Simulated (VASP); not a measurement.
# ScPtCl4 (P4/mmm) in VASP: notebook, part 2 of 2

VASP 6.6.1. The steps go on from the part before.

## 6. Single point, PBE, collinear spin

This run uses another cell than the first one, of 21.42 Å³/atom.

Input file INCAR:

```
PREC = Accurate ; ENCUT = 520
EDIFF = 1E-6 ; ISMEAR = 0
SIGMA = 0.1 ; LREAL = F
LASPH = T ; NELM = 150
ALGO = Normal ; ISIF = 2
LWAVE = F ; LCHARG = T
ISPIN = 2 ; MAGMOM = 0 1 0 0 0 0
LORBIT = 11 ; LMAXMIX = 4
GGA = PE ; LELF = T
LVHAR = T ; NBANDS = 38
```

Input file KPOINTS:

```
regular mesh
0
Gamma
  4 4 4
```

Input file POSCAR:

```
ScPtCl4
1.0
    4.4744549551      0.0000000000      0.0000000000
    0.0000000000      4.4744549551      0.0000000000
    0.0000000000      0.0000000000      6.4190122872
Sc Pt Cl
1 1 4
Direct
    0.5000000000      0.5000000000      0.5000000000
    0.0000000000      0.0000000000      0.0000000000
    0.5000000000      0.0000000000      0.2588171995
    0.0000000000      0.5000000000      0.7411828005
    0.5000000000      0.0000000000      0.7411828005
    0.0000000000      0.5000000000      0.2588171995
```

Potentials or basis: VASP PAW PBE potentials, release 64 (Sc_sv, Pt, Cl).

Run with:

```console
$ cat potpaw_PBE.64/Sc_sv/POTCAR potpaw_PBE.64/Pt/POTCAR potpaw_PBE.64/Cl/POTCAR > POTCAR
$ mpirun -np 1 vasp_std > vasp.out
```

OUTCAR:

```text
PREC = Accurate
   ENCUT = 520
   EDIFF = 1E-6
   ISMEAR = 0
   LREAL = F
   LASPH = T
   NELM = 150
   ISIF = 2
   ISPIN = 2
   LORBIT = 11
   GGA = PE

 ion  position               nearest neighbor table
   1  0.500  0.500  0.500-   3 2.72   4 2.72   5 2.72   6 2.72   3 2.72   5 2.72   4 2.72   6 2.72

   2  0.000  0.000  0.000-   3 2.79   4 2.79   5 2.79   6 2.79   4 2.79   6 2.79   3 2.79   5 2.79

   3  0.500  0.000  0.259-   1 2.72   1 2.72   2 2.79   2 2.79
   4  0.000  0.500  0.741-   1 2.72   1 2.72   2 2.79   2 2.79
   5  0.500  0.000  0.741-   1 2.72   1 2.72   2 2.79   2 2.79
   6  0.000  0.500  0.259-   1 2.72   1 2.72   2 2.79   2 2.79

[... 1638 lines left out ...]
      2.23723      2.23723      3.20951         0.000000      0.000000      0.000000
      0.00000      0.00000      0.00000         0.000000      0.000000      0.000000
      2.23723      0.00000      1.66135        -0.000000      0.000000      0.028493
      0.00000      2.23723      4.75766         0.000000     -0.000000     -0.028493
      2.23723      0.00000      4.75766         0.000000      0.000000     -0.028493
      0.00000      2.23723      1.66135        -0.000000     -0.000000      0.028493
 -----------------------------------------------------------------------------------
    total drift:                                0.000000      0.000000      0.000000

  FREE ENERGIE OF THE ION-ELECTRON SYSTEM (eV)
  ---------------------------------------------------
  free  energy   TOTEN  =       -24.5475417099 eV

  energy  without entropy=      -24.5250496918  energy(sigma->0) =      -24.53629570

 total charge

# of ion       s       p       d       tot
------------------------------------------
    1        2.137   6.097   0.850   9.083
    2        0.312   0.208   8.270   8.790
    3        1.611   3.489   0.000   5.100
    4        1.611   3.489   0.000   5.100
    5        1.611   3.489   0.000   5.100
    6        1.611   3.489   0.000   5.100
--------------------------------------------------
tot          8.894  20.261   9.120  38.275

 magnetization (x)

# of ion       s       p       d       tot
------------------------------------------
    1       -0.001  -0.001  -0.036  -0.038
    2        0.004   0.001   0.733   0.738
    3        0.002   0.061   0.000   0.063
    4        0.002   0.061   0.000   0.063
    5        0.002   0.061   0.000   0.063
    6        0.002   0.061   0.000   0.063
--------------------------------------------------
tot          0.011   0.243   0.698   0.951
```

Wall time 4.5 min (1 thread of Intel Xeon 6975P-C (Granite Rapids), shared host); peak memory 0.36 GiB.

Results:

| Item | Value |
| --- | --- |
| Free energy | -24.5475 eV |
| Pressure | 0.3 GPa |
| Largest force | 0.028 eV/Å |
| Band gap on the k mesh | zero (filled and empty bands overlap) |
| Net moment | 0.99 μB per cell |
| Site moments | Sc -0.04; Pt +0.74; Cl +0.06 μB |
| Valence electrons inside the program's atomic spheres | Sc 9.08; Pt 8.79; Cl 5.10 |

Forces on the atoms (eV/Å):
```
Sc   0.000  0.000  0.000
Pt   0.000  0.000  0.000
Cl   0.000  0.000  0.028
Cl   0.000  0.000 -0.028
Cl   0.000  0.000 -0.028
Cl   0.000  0.000  0.028
```

Stress tensor (GPa, compression positive):
```
0.15 0.00 0.00
0.00 0.15 0.00
0.00 0.00 0.46
```

Levels at points of the mesh, in eV from the Fermi level:
Spin up:
| k point | band 22 | band 23 | band 24 | band 25 | band 26 | band 27 | band 28 | band 29 |
| --- | --- | --- | --- | --- | --- | --- | --- | --- |
| (0.00, 0.00, 0.00) | -1.59 | -0.80 | -0.16 | -0.16 | 0.17 | 0.73 | 1.65 | 2.15 |
| (0.50, 0.00, 0.00) | -1.34 | -0.79 | -0.55 | -0.17 | 0.63 | 1.01 | 1.56 | 1.66 |
| (0.50, 0.50, 0.00) | -1.50 | -0.75 | -0.75 | -0.32 | 0.08 | 0.79 | 1.48 | 1.48 |
| (0.00, 0.00, 0.50) | -1.58 | -0.40 | -0.40 | -0.07 | 0.65 | 0.70 | 1.96 | 1.96 |
| (0.50, 0.00, 0.50) | -1.43 | -1.12 | -0.71 | -0.48 | 0.70 | 1.36 | 1.60 | 2.16 |
| (0.50, 0.50, 0.50) | -1.35 | -1.05 | -1.05 | -0.17 | 0.82 | 0.96 | 1.30 | 1.30 |
Spin down:
| k point | band 21 | band 22 | band 23 | band 24 | band 25 | band 26 | band 27 | band 28 |
| --- | --- | --- | --- | --- | --- | --- | --- | --- |
| (0.00, 0.00, 0.00) | -1.51 | -1.32 | -0.32 | 0.18 | 0.32 | 0.32 | 0.68 | 1.75 |
| (0.50, 0.00, 0.00) | -1.32 | -1.08 | -0.34 | -0.08 | 0.34 | 0.60 | 0.96 | 1.55 |
| (0.50, 0.50, 0.00) | -1.29 | -1.23 | -0.29 | -0.29 | 0.11 | 0.12 | 0.76 | 1.48 |
| (0.00, 0.00, 0.50) | -1.39 | -1.30 | 0.09 | 0.09 | 0.40 | 0.62 | 0.65 | 1.94 |
| (0.50, 0.00, 0.50) | -1.30 | -1.17 | -0.58 | -0.29 | -0.07 | 0.68 | 1.42 | 1.63 |
| (0.50, 0.50, 0.50) | -1.22 | -1.09 | -0.51 | -0.51 | 0.25 | 0.78 | 0.91 | 1.28 |

Caveat: spin-orbit coupling is left out, which moves the levels of the heavy elements.

## 7. The runs side by side

```tsv
task	spin	cell	cutoff (eV)	gap on the mesh (eV)	pressure (GPa)	moment (μB)	largest force (eV/Å)
single point	off	a = 4.424, b = 4.424, c = 6.256 Å, 6 atoms, atomic positions A	520	none	3.0	-	0.42
single point	off	a = 4.474, b = 4.474, c = 6.419 Å, 6 atoms, atomic positions B	520	none	-0.1	-	-
relaxation of cell and atoms	off	relaxed from a = 4.424, b = 4.424, c = 6.256 Å, 6 atoms, atomic positions A	600	none	0.1	-	0.01
single point	collinear	a = 4.424, b = 4.424, c = 6.256 Å, 6 atoms, atomic positions A	520	none	3.3	0.89	0.46
single point	collinear	a = 4.474, b = 4.474, c = 6.419 Å, 6 atoms, atomic positions B	520	none	0.3	0.99	0.03
```

Alike in all rows: level PBE; potentials or basis VASP PAW PBE potentials, release 64 (Sc_sv, Pt, Cl); k mesh 4 × 4 × 4; smearing gaussian 0.1 eV.

Caveats: spin-orbit coupling is left out, which moves the levels of the heavy elements; an odd number of electrons without spin polarisation forces a metal (at least some runs); a magnetic or distorted state may lie lower (at least some runs); the cell stands under pressure (at least some runs).

Absolute energies hang on the potentials; compare differences alone.
